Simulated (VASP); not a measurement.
# Si (Im-3m) in VASP: notebook

The runs below take Si through electric field gradients, with PBE.

Program: VASP 6.6.1. These are calculated values, not measurements. Logs are shortened: lines on timing, memory, paths and dates and some standing lists are left out, and cuts for length are marked.

### 1 The cell of the first run

Symmetry: Im-3m, No. 229, cubic system. Conventional cell: a = 3.021 Å, b = 3.021 Å, c = 3.021 Å, α = 90.00°, β = 90.00°, γ = 90.00°. Si (site symmetry m-3m) has 14 Si at 2.62 to 3.02 Å within 3.5 Å.

### 2 Electric field gradients, PBE (volume scaled by 0.9405)

Input file INCAR:

```
  PREC = Accurate
  ENCUT = 520
  EDIFF = 1E-8
  ISMEAR = -1
  SIGMA = 0.05
  LREAL = False
  LASPH = True
  NELM = 80
  ALGO = Normal
  ISIF = 2
  LWAVE = False
  LCHARG = False
  GGA = PE
  LEFG = True
  NBANDS = 8
```

Input file KPOINTS:

```
Automatic mesh
0
Gamma
  18 18 18
```

Input file POSCAR:

```
Si
1.0
   -1.5102947414      1.5102947414      1.5102947414
    1.5102947414     -1.5102947414      1.5102947414
    1.5102947414      1.5102947414     -1.5102947414
Si
1
Direct
    0.0000000000      0.0000000000      0.0000000000
```

Potentials or basis: VASP PAW PBE potentials, release 64 (Si).

Run with:

```sh
$ cat potpaw_PBE.64/Si/POTCAR > POTCAR
$ mpirun -np 1 vasp_std > vasp.out
```

OUTCAR:

```text
PREC = Accurate
   ENCUT = 520
   EDIFF = 1E-8
   ISMEAR = -1
   LREAL = False
   LASPH = True
   NELM = 80
   ISIF = 2
   GGA = PE

 ion  position               nearest neighbor table
   1  0.000  0.000  0.000-

  LATTYP: Found a body centered cubic cell.
 ALAT       =     3.0205894828

  Lattice vectors:

 A1 = (  -1.5102947414,   1.5102947414,   1.5102947414)
 A2 = (   1.5102947414,  -1.5102947414,   1.5102947414)
 A3 = (   1.5102947414,   1.5102947414,  -1.5102947414)

Analysis of symmetry for initial positions (statically):
=====================================================================
 Subroutine PRICEL returns:
 Original cell was already a primitive cell.

 Routine SETGRP: Setting up the symmetry group for a
 body centered cubic supercell.

 Subroutine GETGRP returns: Found 48 space group operations
 (whereof 48 operations were pure point group operations)
 out of a pool of 48 trial point group operations.

The static configuration has the point symmetry O_h .

Analysis of symmetry for dynamics (positions and initial velocities):
=====================================================================
 Subroutine PRICEL returns:
 Original cell was already a primitive cell.

 Routine SETGRP: Setting up the symmetry group for a
 body centered cubic supercell.

 Subroutine GETGRP returns: Found 48 space group operations
 (whereof 48 operations were pure point group operations)
 out of a pool of 48 trial point group operations.

The dynamic configuration has the point symmetry O_h .

 Subroutine INISYM returns: Found 48 space group operations
 (whereof 48 operations are pure point group operations),
 and found     1 'primitive' translations

----------------------------------------------------------------------------------------

                                     Primitive cell

  volume of cell :      13.7799

  direct lattice vectors                    reciprocal lattice vectors
    -1.510294741  1.510294741  1.510294741     0.000000000  0.331061207  0.331061207
     1.510294741 -1.510294741  1.510294741     0.331061207  0.000000000  0.331061207
     1.510294741  1.510294741 -1.510294741     0.331061207  0.331061207  0.000000000

  length of vectors
     2.615907227  2.615907227  2.615907227     0.468191249  0.468191249  0.468191249

  position of ions in fractional coordinates (direct lattice)
     0.000000000  0.000000000  0.000000000

  ion indices of the primitive-cell ions
   primitive index   ion index
                 1           1

----------------------------------------------------------------------------------------

 KPOINTS: Automatic mesh

Automatic generation of k-mesh.
 Grid dimensions read from file:
 generate k-points for:   18   18   18

 Generating k-lattice:

  Cartesian coordinates                     Fractional coordinates (reciprocal lattice)
     0.000000000  0.018392289  0.018392289     0.055555556  0.000000000  0.000000000
     0.018392289  0.000000000  0.018392289     0.000000000  0.055555556  0.000000000
     0.018392289  0.018392289  0.000000000     0.000000000  0.000000000  0.055555556

  Length of vectors
     0.026010625  0.026010625  0.026010625

  Shift w.r.t. Gamma in fractional coordinates (k-lattice)
     0.000000000  0.000000000  0.000000000

 Subroutine IBZKPT returns following result:
 ===========================================

 Found    195 irreducible k-points:

 Following reciprocal coordinates:
            Coordinates               Weight
  0.000000  0.000000  0.000000      1.000000
  0.055556  0.000000  0.000000     12.000000
  0.111111  0.000000  0.000000     12.000000
  0.166667  0.000000  0.000000     12.000000
  0.222222  0.000000  0.000000     12.000000
  0.277778  0.000000  0.000000     12.000000
[... 16 lines left out ...]
  0.333333  0.111111  0.000000     48.000000
  0.388889  0.111111 -0.000000     48.000000
 [... further k-points ...]
   k-points           NKPTS =    195   k-points in BZ     NKDIM =    195   number of bands    NBANDS=      8
   number of dos      NEDOS =    301   number of ions     NIONS =      1
   total plane-waves  NPLWV =   8000
   dimension x,y,z NGX =    20 NGY =   20 NGZ =   20
   dimension x,y,z NGXF=    40 NGYF=   40 NGZF=   40
   ions per type =               1
   NGX,Y,Z   is equivalent  to a cutoff of  12.71, 12.71, 12.71 a.u.
   NGXF,Y,Z  is equivalent  to a cutoff of  25.42, 25.42, 25.42 a.u.
 SYSTEM =  unknown system
   PREC   = accura    normal or accurate (medium, high low for compatibility)
   ISTART =      0    job   : 0-new  1-cont  2-samecut
   ICHARG =      2    charge: 1-file 2-atom 10-const
   ISPIN  =      1    spin polarized calculation?
   LNONCOLLINEAR =      F non collinear calculations
   LSORBIT =      F    spin-orbit coupling
   LASPH  =      T    aspherical Exc in radial PAW
   ENCUT  =  520.0 eV  38.22 Ry    6.18 a.u.   4.86  4.86  4.86*2*pi/ulx,y,z
   NELM   =     80;   NELMIN=  2; NELMDL= -5     # of ELM steps
   EDIFF  = 0.1E-07   stopping-criterion for ELM
   LREAL  =      F    real-space projection
   EDIFFG = 0.1E-06   stopping-criterion for IOM
   NSW    =      0    number of steps for IOM
   IBRION =     -1    ionic relax: 0-MD 1-quasi-New 2-CG
   NFREE  =      0    steps in history (QN), initial steepest desc. (CG)
   ISIF   =      2    stress and relaxation
   ISYM   =      2    0-nonsym 1-usesym 2-fastsym
   POTIM  = 0.5000    time-step for ionic-motion
   TEBEG  =    0.0;   TEEND  =   0.0 temperature during run
   PSTRESS=    0.0 pullay stress
   NELECT =       4.0000    total number of electrons
   NUPDOWN=      -1.0000    fix difference up-down
   EMIN   =  10.00;   EMAX   =-10.00  energy-range for DOS
   EFERMI =   0.00;   METHOD = LEGACY
   ISMEAR =    -1;   SIGMA  =   0.05  broadening in eV -4-tet -1-fermi 0-gaus
   EFERMI_NEDOS =   21; number of points for ismear=-14 and -15
   IALGO  =     38    algorithm
   IMIX   =      4    mixing-type and parameters
     AMIX     =   0.40;   BMIX     =  1.00
     AMIX_MAG =   1.60;   BMIX_MAG =  1.00
  volume/ion in A,a.u.               =      13.78        92.99
  Fermi-wavevector in a.u.,A,eV,Ry     =   1.083960  2.048387 15.986418  1.174969
  Thomas-Fermi vector in A             =   2.220038
   LORBIT       =      0    0 simple, 1 ext, 2 COOP (PROOUT), +10 PAW based schemes
   GGA     = PE    functional components
   LHFCALC =     F    Hartree Fock is set to
   AEXX    =    0.0000 exact exchange contribution
   IVDW    =     0    specifies the selected vdW correction
   LEPSILON=     F    determine dielectric tensor
   LRPA    =     F    only Hartree local field effects (RPA)
 non-spin polarized calculation
  energy-cutoff  :      520.00
  volume of cell :       13.78
 maximum number of plane-waves:       384
   NGX =  9   NGY =  9   NGZ =  9

 number of electron       4.0000000 magnetization

 Free energy of the ion-electron system (eV)
  ---------------------------------------------------
  ext. energy  EPLUGINS =         0.00000000
  ---------------------------------------------------
  free energy    TOTEN  =        -4.88425353 eV

  energy without entropy =       -4.88006842  energy(sigma->0) =       -4.88216098

 E-fermi :  10.6815     XC(G=0): -11.3943

 val. band max:       10.6560510666   @ k =   0.2222   0.2222   0.0000
 cond. band min:      10.7079441224   @ k =  -0.3333   0.4444   0.1667
 fundamental gap:      0.0518930558
 Fermi energy:        10.6814816861

 k-point     1 :       0.0000    0.0000    0.0000
  band No.  band energies     occupation
      1      -4.0738      2.00000
      2      22.8883      0.00000
      3      22.8883      0.00000
      4      22.8883      0.00000
      5      23.5095      0.00000
      6      23.5095      0.00000
      7      23.5095      0.00000
      8      27.3371      0.00000

 k-point     2 :       0.0556    0.0000    0.0000
  band No.  band energies     occupation
      1      -3.9753      2.00000
      2      21.4014      0.00000
      3      21.7653      0.00000
      4      22.7275      0.00000
      5      23.1722      0.00000
      6      24.3875      0.00000
      7      24.7965      0.00000
      8      26.5654      0.00000

 k-point     3 :       0.1111    0.0000    0.0000
  band No.  band energies     occupation
      1      -3.6803      2.00000
      2      19.1781      0.00000
      3      20.5456      0.00000
      4      22.2835      0.00000
      5      22.3794      0.00000
      6      24.5418      0.00000
      7      26.1719      0.00000
      8      26.5062      0.00000

 k-point     4 :       0.1667    0.0000    0.0000
  band No.  band energies     occupation
      1      -3.1894      2.00000
      2      16.7356      0.00000
      3      19.4816      0.00000
      4      21.4511      0.00000
      5      21.6679      0.00000
      6      23.7795      0.00000
      7      26.8107      0.00000
      8      27.2908      0.00000

 k-point     5 :       0.2222    0.0000    0.0000
  band No.  band energies     occupation
      1      -2.5043      2.00000
      2      14.2736      0.00000
      3      18.5811      0.00000
      4      20.5616      0.00000
      5      21.0103      0.00000
      6      22.9765      0.00000
      7      27.6774      0.00000
      8      27.6984      0.00000
[... 177 lines left out ...]
 k-point    22 :       0.2778    0.1111    0.0000
  band No.  band energies     occupation
      1      -0.2688      2.00000
      2       9.8965      2.00000
      3      14.6296      0.00000
      4      17.7554      0.00000
      5      21.8236      0.00000
      6      24.1549      0.00000
      7      27.3675      0.00000
      8      31.3133      0.00000

 k-point    23 :       0.3333    0.1111    0.0000
  band No.  band energies     occupation
      1       0.9840      2.00000
      2       7.7833      2.00000
      3      14.1912      0.00000
      4      17.3376      0.00000
      5      21.4243      0.00000
      6      23.9865      0.00000
      7      28.2313      0.00000
      8      31.9732      0.00000

 k-point    24 :       0.3889    0.1111   -0.0000
  band No.  band energies     occupation
      1       2.4194      2.00000
      2       5.8279      2.00000
      3      13.9275      0.00000
      4      17.0848      0.00000
      5      21.1784      0.00000
      6      23.8500      0.00000
      7      29.3058      0.00000
      8      31.6243      0.00000

 [... further k-points ...]

------------------------ aborting loop because EDIFF is reached ----------------------------------------

  FORCE on cell =-STRESS in cart. coord.  units (eV):
  Direction    XX          YY          ZZ          XY          YZ          ZX
  --------------------------------------------------------------------------------------
  -------------------------------------------------------------------------------------
  Total        0.5543579      0.5543579      0.5543579      0.0000000     -0.0000000     -0.0000000
  in kB       64.4548665     64.4548665     64.4548665      0.0000000     -0.0000000     -0.0000000
  external PRESSURE =      64.4548665 kB  Pullay stress =       0.0000000 kB

 VOLUME and BASIS-vectors are now :
 -----------------------------------------------------------------------------
  energy-cutoff  :      520.00
  volume of cell :       13.78
      direct lattice vectors                 reciprocal lattice vectors
    -1.510294741  1.510294741  1.510294741     0.000000000  0.331061207  0.331061207
     1.510294741 -1.510294741  1.510294741     0.331061207  0.000000000  0.331061207
     1.510294741  1.510294741 -1.510294741     0.331061207  0.331061207  0.000000000

 POSITION                                       TOTAL-FORCE (eV/Angst)
 -----------------------------------------------------------------------------------
      0.00000      0.00000      0.00000         0.000000     -0.000000      0.000000
 -----------------------------------------------------------------------------------
    total drift:                                0.000000      0.000000     -0.000000

  FREE ENERGIE OF THE ION-ELECTRON SYSTEM (eV)
  ---------------------------------------------------
  free  energy   TOTEN  =        -4.8842535334 eV

  energy  without entropy=       -4.8800684213  energy(sigma->0) =       -4.88216098

 Electric field gradients (V/A^2)
---------------------------------------------------------------------
 ion       V_xx      V_yy      V_zz      V_xy      V_xz      V_yz
---------------------------------------------------------------------
   1      -0.000    -0.000    -0.000    -0.000    -0.000    -0.000
---------------------------------------------------------------------

 Electric field gradients after diagonalization (V/A^2)
 (convention: |V_zz| > |V_xx| > |V_yy|)
----------------------------------------------------------------------
 ion       V_xx      V_yy      V_zz     asymmetry (V_yy - V_xx)/ V_zz
----------------------------------------------------------------------
   1       0.000     0.000    -0.000       0.000
----------------------------------------------------------------------

           NMR quadrupolar parameters

 Cq : quadrupolar parameter    Cq=e*Q*V_zz/h
 eta: asymmetry parameters     (V_yy - V_xx)/ V_zz
 Q  : nuclear electric quadrupole moment in mb (millibarn)
----------------------------------------------------------------------
 ion       Cq(MHz)       eta       Q (mb)
----------------------------------------------------------------------
   1      -0.000       0.000       1.000
----------------------------------------------------------------------
```

Wall time 25 s (1 thread of Intel Xeon 6975P-C, shared host); peak memory 0.13 GiB.

Results:

```
Free energy            : -4.8843 eV
Pressure               : 6.4 GPa
Band gap on the k mesh : zero (band 2 reaches 22.89 eV, above the bottom of band 3 at 6.34 eV)
```

Caveat: without QUAD_EFG the Cq values of the log hold for a quadrupole moment of 1 mb, not for the nuclei.

### 3 Electric field gradients, PBE (volume scaled by 0.9405)

Input file INCAR:

```
SYSTEM = Si
PREC = Accurate
ENCUT = 520
EDIFF = 1E-8
ISMEAR = -1
SIGMA = 0.05
LREAL = .False.
LASPH = .True.
NELM = 100
ALGO = Normal
ISIF = 2
LWAVE = .False.
LCHARG = .False.
GGA = PE
LEFG = .True.
NBANDS = 8
```

Input file KPOINTS:

```
regular mesh
0
Gamma
  18 18 18
  0 0 0
```

POSCAR is that of step 2.

Potentials or basis: VASP PAW PBE potentials, release 64 (Si).

Run with:

```sh
$ cat potpaw_PBE.64/Si/POTCAR > POTCAR
$ mpirun -np 1 vasp_std > vasp.out
```

OUTCAR:

```text
SYSTEM = Si
   PREC = Accurate
   ENCUT = 520
   EDIFF = 1E-8
   ISMEAR = -1
   LREAL = .False.
   LASPH = .True.
   NELM = 100
   ISIF = 2
   GGA = PE

 ion  position               nearest neighbor table
   1  0.000  0.000  0.000-

  LATTYP: Found a body centered cubic cell.
 ALAT       =     3.0205894828

  Lattice vectors:

 A1 = (  -1.5102947414,   1.5102947414,   1.5102947414)
 A2 = (   1.5102947414,  -1.5102947414,   1.5102947414)
 A3 = (   1.5102947414,   1.5102947414,  -1.5102947414)

Analysis of symmetry for initial positions (statically):
=====================================================================
 Subroutine PRICEL returns:
 Original cell was already a primitive cell.

 Routine SETGRP: Setting up the symmetry group for a
 body centered cubic supercell.

 Subroutine GETGRP returns: Found 48 space group operations
 (whereof 48 operations were pure point group operations)
[... 443 lines left out ...]

 VOLUME and BASIS-vectors are now :
 -----------------------------------------------------------------------------
  energy-cutoff  :      520.00
  volume of cell :       13.78
      direct lattice vectors                 reciprocal lattice vectors
    -1.510294741  1.510294741  1.510294741     0.000000000  0.331061207  0.331061207
     1.510294741 -1.510294741  1.510294741     0.331061207  0.000000000  0.331061207
     1.510294741  1.510294741 -1.510294741     0.331061207  0.331061207  0.000000000

 POSITION                                       TOTAL-FORCE (eV/Angst)
 -----------------------------------------------------------------------------------
      0.00000      0.00000      0.00000         0.000000     -0.000000      0.000000
 -----------------------------------------------------------------------------------
    total drift:                                0.000000      0.000000     -0.000000

  FREE ENERGIE OF THE ION-ELECTRON SYSTEM (eV)
  ---------------------------------------------------
  free  energy   TOTEN  =        -4.8842535334 eV

  energy  without entropy=       -4.8800684213  energy(sigma->0) =       -4.88216098

 Electric field gradients (V/A^2)
---------------------------------------------------------------------
 ion       V_xx      V_yy      V_zz      V_xy      V_xz      V_yz
---------------------------------------------------------------------
   1      -0.000    -0.000    -0.000    -0.000    -0.000    -0.000
---------------------------------------------------------------------

 Electric field gradients after diagonalization (V/A^2)
 (convention: |V_zz| > |V_xx| > |V_yy|)
----------------------------------------------------------------------
 ion       V_xx      V_yy      V_zz     asymmetry (V_yy - V_xx)/ V_zz
----------------------------------------------------------------------
   1       0.000     0.000    -0.000       0.000
----------------------------------------------------------------------

           NMR quadrupolar parameters

 Cq : quadrupolar parameter    Cq=e*Q*V_zz/h
 eta: asymmetry parameters     (V_yy - V_xx)/ V_zz
 Q  : nuclear electric quadrupole moment in mb (millibarn)
----------------------------------------------------------------------
 ion       Cq(MHz)       eta       Q (mb)
----------------------------------------------------------------------
   1      -0.000       0.000       1.000
----------------------------------------------------------------------
```

stdout:

```text
POSCAR found type information on POSCAR Si
 POSCAR found :  1 types and       1 ions
 scaLAPACK will be used
 LDA part: xc-table for (Slater+PW92), standard interpolation
 POSCAR, INCAR and KPOINTS ok, starting setup
 FFT: planning ... GRIDC
 FFT: planning ... GRID_SOFT
 FFT: planning ... GRID
 WAVECAR not read
 entering main loop
ion   1
```

Run time: 26 s. Hardware: 1 thread of Intel Xeon 6975P-C, shared host; peak memory 0.13 GiB.

What came out:

- Free energy: -4.8843 eV
- Pressure: 6.4 GPa
- Band gap on the k mesh: zero (band 2 reaches 22.89 eV, above the bottom of band 3 at 6.34 eV)

Caveat: without QUAD_EFG the Cq values of the log hold for a quadrupole moment of 1 mb, not for the nuclei.

[end of part 1 of 3]
